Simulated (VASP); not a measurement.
Set up this calculation in VASP 6.6.1, as the native input.

```
Task                   : single point
Functional             : PBE
Dispersion             : D3(BJ)
Potentials or basis    : VASP PAW PBE potentials, release 64 (Si, C)
Cutoff                 : 600 eV
k mesh                 : 16 × 16 × 16
Occupations            : gaussian, width 0.02 eV
Spin                   : no spin polarisation
Dipole correction      : no
Further INCAR settings : ALGO = Normal; EDIFF = 1e-06; NBANDS = 11
```

The structure of SiC lies in POSCAR:

```
SiC
1.0
    0.0000000000      2.0192434237      2.0192434237
    2.0192434237      0.0000000000      2.0192434237
    2.0192434237      2.0192434237      0.0000000000
Si C
1 1
Direct
    0.0000000000      0.0000000000      0.0000000000
    0.2500000000      0.2500000000      0.2500000000
```

The input as run:

INCAR

```
  PREC = Accurate
  ENCUT = 600
  EDIFF = 1E-6
  ISMEAR = 0
  SIGMA = 0.02
  LREAL = F
  LASPH = T
  NELM = 120
  ALGO = Normal
  ISIF = 2
  LWAVE = F
  LCHARG = T
  GGA = PE
  IVDW = 12
  LELF = T
  LVHAR = T
  NBANDS = 11
  GGA_COMPAT = F
```

KPOINTS

```
regular mesh
0
Gamma
  16 16 16
```

Potentials or basis: VASP PAW PBE potentials, release 64 (Si, C).

The run is started by

```console
$ cat potpaw_PBE.64/Si/POTCAR potpaw_PBE.64/C/POTCAR > POTCAR
$ mpirun -np 1 vasp_std > vasp.out
```

Results of the run:

| Quantity | Value |
| --- | --- |
| Pressure | 74.6 GPa |
| Band gap on the k mesh | 1.11 eV (least direct gap 4.72 eV) |
| Dispersion energy per atom | -0.379 eV |

Caveat: the cell stands under pressure.

Wall time 28 s on 1 thread of Intel Xeon 8481C, with other jobs on the host, peak memory 0.16 GiB.
